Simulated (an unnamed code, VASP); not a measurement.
# Li2O: VASP beside the unnamed code

```
CELL_PARAMETERS angstrom
2.83010 -1.62753 0.02240
2.83010 1.62753 0.02240
-1.91453 0.00000 2.66138
ATOMIC_POSITIONS crystal
Li 0.07763 0.07763 0.86930
Li 0.57739 0.57739 0.36931
O 0.32755 0.32755 0.61934
```

Alike in both runs: functional PBE; k mesh 6 × 6 × 3; occupations gaussian, width 0.15 eV; no spin polarisation.

The unnamed code relaxed the structure, and its values are those at the end. VASP's run is a single point on that final structure, the one shown.

|  | VASP | unnamed code |
| --- | --- | --- |
| version | VASP 6.6.1 | unnamed code |
| potentials or method | VASP PAW PBE potentials, release 64 (Li_sv, O), cutoff 750 eV | scalar-relativistic, plane waves, PAW |
| valence electrons in the cell | 12 | 12 |

The unnamed code gave:

```
gap on the k mesh at the Fermi level (eV) : 4.98
least direct gap on the mesh (eV)         : 5.25
pressure (GPa)                            : 0.3
rms of the force components (eV/Å)        : 0.003
```

Task: What did VASP give for the same quantities?

Result: gap on the k mesh at the Fermi level (eV): 4.97; least direct gap on the mesh (eV): 5.25; pressure (GPa): 0.0; rms of the force components (eV/Å): 0.003.

The k mesh is coarse, so the values compare programs but aren't converged.

Cost of the runs:

- unnamed code: 21 s of wall time on 1 thread of an Arm Neoverse V2, started by `dft run input.yaml --threads 1 --pin off --max-ram 2560MiB --backend cpu --events-out ev --progress --plain --runs-dir out`.

Each run was timed once on a host shared with other jobs, which can slow it. The unnamed code's time covers its whole relaxation, of 16 steps. The unnamed code was a development build. These times show the scale of the cost.
